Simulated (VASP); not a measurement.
Set up this calculation in VASP 6.6.1, as the native input.

```yaml
Task: single point
Functional: PBE-based global hybrid with 30 % exact exchange
Potentials_or_basis: VASP PAW PBE potentials, release 64 (In_d, O)
Cutoff: 520 eV
k_mesh: 4 × 4 × 1
Occupations: gaussian, width 0.01 eV
Spin: no spin polarisation
Dipole_correction: no
Grid_for_exact_exchange_PRECFOCK: Normal
Share_of_exact_exchange: 0.3
Further_INCAR_settings: ALGO = Normal; EDIFF = 1e-06; NBANDS = 27
```

System: InO, a slab with vacuum.

```
In O
1.0
     3.45361    0.00000    0.00000
    -1.72681    2.99092    0.00000
     0.00000    0.00000   15.87710
In O
2 2
Direct
  0.66667 0.33333 0.59002
  0.66667 0.33333 0.40998
  0.00000 0.00000 0.63987
  0.00000 0.00000 0.36013
```

The input as run:

POSCAR

```
InO
1.0
    3.4536140000      0.0000000000      0.0000000000
   -1.7268070000      2.9909170000      0.0000000000
    0.0000000000      0.0000000000     15.8771000000
In O
2 2
Direct
    0.6666666667      0.3333333333      0.5900210000
    0.6666666667      0.3333333333      0.4099790000
    0.0000000000      0.0000000000      0.6398670000
    0.0000000000      0.0000000000      0.3601330000
```

INCAR.step1

```
SYSTEM = InO
ALGO     = Normal         ! electronic algorithm
EDIFF    = 1E-5           ! SCF threshold, eV
ENCUT    = 520            ! plane-wave cutoff, eV
GGA      = PE             ! functional
GGA_COMPAT= .False.      
ISIF     = 2              ! what is computed and relaxed
ISMEAR   = 0              ! smearing method
LASPH    = .True.         ! aspherical terms in the spheres
LREAL    = .False.        ! projectors in reciprocal space
LWAVE    = .True.         ! write WAVECAR
NBANDS   = 27             ! bands
NELM     = 120            ! most SCF steps
PREC     = Accurate       ! precision mode
SIGMA    = 0.01           ! smearing width, eV
```

INCAR.step2

```
SYSTEM = InO
AEXX     = 0.3            ! exact-exchange fraction
ALGO     = Normal         ! electronic algorithm
EDIFF    = 1E-6           ! SCF threshold, eV
ENCUT    = 520            ! plane-wave cutoff, eV
GGA      = PE             ! functional
GGA_COMPAT= .False.      
ISIF     = 2              ! what is computed and relaxed
ISMEAR   = 0              ! smearing method
ISTART   = 1            
LASPH    = .True.         ! aspherical terms in the spheres
LCHARG   = .True.         ! write CHGCAR
LELF     = .True.         ! ELF
LHFCALC  = .True.         ! exact exchange
LREAL    = .False.        ! projectors in reciprocal space
LVHAR    = .True.       
LWAVE    = .False.        ! write WAVECAR
NBANDS   = 27             ! bands
NELM     = 120            ! most SCF steps
PREC     = Accurate       ! precision mode
PRECFOCK = Normal       
SIGMA    = 0.01           ! smearing width, eV
```

KPOINTS

```
k-points
0
Gamma
  4 4 1
  0 0 0
```

Potentials or basis: VASP PAW PBE potentials, release 64 (In_d, O).

Run with:

```console
$ cat potpaw_PBE.64/In_d/POTCAR potpaw_PBE.64/O/POTCAR > POTCAR
$ cp INCAR.step1 INCAR
$ mpirun -np 1 vasp_std > vasp.out
$ cp INCAR.step2 INCAR
$ mpirun -np 1 vasp_std > vasp.out
```

It gave:

| Property | Result |
| --- | --- |
| Largest force | 0.641 eV/Å |
| Band gap on the k mesh | 2.38 eV (least direct gap 3.25 eV) |

Caveat: the k points lie up to 0.53 Å⁻¹ apart; there is no dipole correction, which matters where the two faces differ; the PAW data sets were made with another functional, which shifts forces and pressure a little; spin-orbit coupling is left out, which moves the levels of the heavy elements.

It took 19 min on 1 thread of Oxide Virtual Turin-like Processor, on a shared host, peak memory 0.27 GiB.
